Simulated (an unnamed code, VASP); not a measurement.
**TiBeBr in VASP and in the unnamed code**

The input POSCAR:

```
TiBeBr
1.0
    4.1088310000      0.0000000000      0.0000000000
    0.0000000000      3.4001960000      0.0000000000
    0.0000000000      0.0000000000      8.1435630000
Br Be Ti
2 2 2
Direct
    0.0000000000      0.0000000000      0.3300000000
    0.5000000000      0.5000000000      0.6700000000
    0.0000000000      0.0000000000      0.9500000000
    0.5000000000      0.5000000000      0.0500000000
    0.0000000000      0.5000000000      0.1000000000
    0.5000000000      0.0000000000      0.9000000000
```

Contents of INCAR.step1:

```
SYSTEM = TiBeBr
PREC     = Accurate       ! precision mode
ENCUT    = 520            ! plane-wave cutoff, eV
ISMEAR   = -1             ! smearing method
SIGMA    = 0.1            ! smearing width, eV
LREAL    = .FALSE.        ! projectors in reciprocal space
LASPH    = .TRUE.         ! aspherical terms in the spheres
NELM     = 100            ! most SCF steps
NBANDS   = 30             ! bands
GGA      = PE             ! functional
ALGO     = Normal         ! electronic algorithm
EDIFF    = 1E-4           ! SCF threshold, eV
LWAVE    = .TRUE.         ! write WAVECAR
LCHARG   = .FALSE.        ! write CHGCAR
```

Contents of INCAR.step2:

```
SYSTEM = TiBeBr
PREC     = Accurate       ! precision mode
ENCUT    = 520            ! plane-wave cutoff, eV
EDIFF    = 1E-6           ! SCF threshold, eV
ISMEAR   = -1             ! smearing method
SIGMA    = 0.1            ! smearing width, eV
LREAL    = .FALSE.        ! projectors in reciprocal space
LASPH    = .TRUE.         ! aspherical terms in the spheres
NELM     = 100            ! most SCF steps
ALGO     = Normal         ! electronic algorithm
ISIF     = 2              ! what is computed and relaxed
LWAVE    = .FALSE.        ! write WAVECAR
LCHARG   = .FALSE.        ! write CHGCAR
METAGGA  = R2SCAN         ! meta-GGA
LMIXTAU  = .TRUE.       
NBANDS   = 30             ! bands
ISTART   = 1
```

KPOINTS

```
Automatic mesh
0
G
  8 10 4
  0 0 0
```

Input for the unnamed code:

```yaml
crystal:
  lattice:
    - [4.108831, 0.0, 0.0]
    - [0.0, 3.400196, 0.0]
    - [0.0, 0.0, 8.143563]
  atoms:
    - { symbol: Br, position: [0.0, 0.0, 0.33] }
    - { symbol: Br, position: [0.5, 0.5, 0.67] }
    - { symbol: Be, position: [0.0, 0.0, 0.95] }
    - { symbol: Be, position: [0.5, 0.5, 0.05] }
    - { symbol: Ti, position: [0.0, 0.5, 0.1] }
    - { symbol: Ti, position: [0.5, 0.0, 0.9] }
  symmetry: { tolerance: 0.0003 }
kpoints:
  mp_grid: { grid: [8, 10, 4], shift: [0, 0, 0] }
  band_path:
    path:
      - [0.0, 0.0, 0.0]
      - [0.0, 0.5, 0.0]
      - [-0.5, 0.5, 0.0]
      - [-0.5, 0.0, 0.0]
      - [0.0, 0.0, 0.0]
      - [0.0, 0.0, 0.5]
      - [0.0, 0.5, 0.5]
      - [-0.5, 0.5, 0.5]
      - [-0.5, 0.0, 0.5]
      - [0.0, 0.0, 0.5]
      - [0.0, 0.5, 0.0]
    npoints: 7
magnetization:
  spin_polarized: false
scf:
  occupations: { method: fermi_dirac }
  lower_state_search: "off"
  max_iter: 200
hamiltonian:
  pseudopotentials: { kind: paw }
  xc: r2scan
basis:
  ecutwfc: 500
  fft_grid_basis: typed
output:
  forces: true
  stress: true
  eigenvalues: true
  bader: true
  populations: true
  elf: true
  write_potential: true
  volumetric_format: npy
  dos:
    e_range: [-12, 8]
    de: 0.05
    projected: { site_lists: { Be: [Be], Br: [Br], Ti: [Ti] } }
checkpoint:
  read: saved_state
```

Alike in both runs: task single point; functional r2SCAN; k mesh 8 × 10 × 4; no spin polarisation.

|  | VASP | unnamed code |
| --- | --- | --- |
| version | VASP 6.6.1 | unnamed code |
| potentials or method | VASP PAW PBE potentials, release 64 (Br, Be, Ti_sv) | PAW plane waves |
| plane-wave cutoff (eV) | 520 | 500 |
| occupations | fermi-dirac, width 0.1 eV | fermi-dirac |
| valence electrons in the cell | 42 | 42 |

```csv
,VASP,unnamed code,unnamed code less VASP
pressure (GPa),18.8,18.6,-0.23
"traceless stress, the component that is largest in VASP (GPa)",6.57,6.55,-0.017
rms of the force components (eV/Å),1.851,1.842,-0.0092
```

VASP's potentials were made for PBE, not for r2SCAN. Atom by atom the forces differ by 0.013 eV/Å (rms over components).

Cost of the runs:

- unnamed code: 99 s of wall time on 1 thread of an Intel Xeon 6975P-C (Granite Rapids), started by `dft run input.yaml --threads 1 --pin off --max-ram 2560MiB --backend cpu --events-out ev --progress --plain --runs-dir out`.

Each run was timed once on a host shared with other jobs, which can slow it. A run may also have computed things that aren't shown. The unnamed code was a development build.
